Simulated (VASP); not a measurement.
Runs of VASP 6.6.1 on Be. The structure is that of space group P4_2/mnm (No. 136), or close to it. The cells are those of the table. 

| cell | gap on the mesh (eV) | pressure (GPa) | largest force (eV/Å) |
| --- | --- | --- | --- |
| a = 3.789, b = 3.789, c = 2.230 Å, 4 atoms | none | (a) | 0.12 |
| a = 3.834, b = 3.834, c = 2.179 Å, 4 atoms | none | 1.1 | 0.21 |
| a = 3.667, b = 3.667, c = 2.382 Å, 4 atoms | none | (b) | 0.25 |
| a = 3.881, b = 3.881, c = 2.127 Å, 4 atoms | none | 2.0 | 0.28 |
| a = 3.747, b = 3.747, c = 2.281 Å, 4 atoms | none | 0.2 | - |

Alike in all rows: task single point; level PBE; potentials or basis VASP PAW PBE potentials, release 64 (Be); no spin polarisation; k mesh 8 × 8 × 14; cutoff (eV) 600; smearing fermi-dirac 0.1 eV.

**Question.** Estimate the missing entries.

**Answer.** (a) 0.5; (b) 0.1.

Caveats: the stress differs along the axes, from -2 to 5 GPa (at least some runs); the stress differs along the axes, from -5 to 13 GPa (at least some runs); the stress differs along the axes, from -10 to 5 GPa (at least some runs); the stress differs along the axes, from -9 to 23 GPa (at least some runs).

A gap of «none» marks levels without a gap at the run's occupations.

Run times: 5 timed runs behind this (PBE single point; inputs of 4 atoms) took 40 to 55 s of wall time each (median 50 s), on one MPI rank of Intel Xeon 8259CL. Launch command: `mpirun -np 1 vasp_std > vasp.out`. The hosts were shared, so the times are rough.
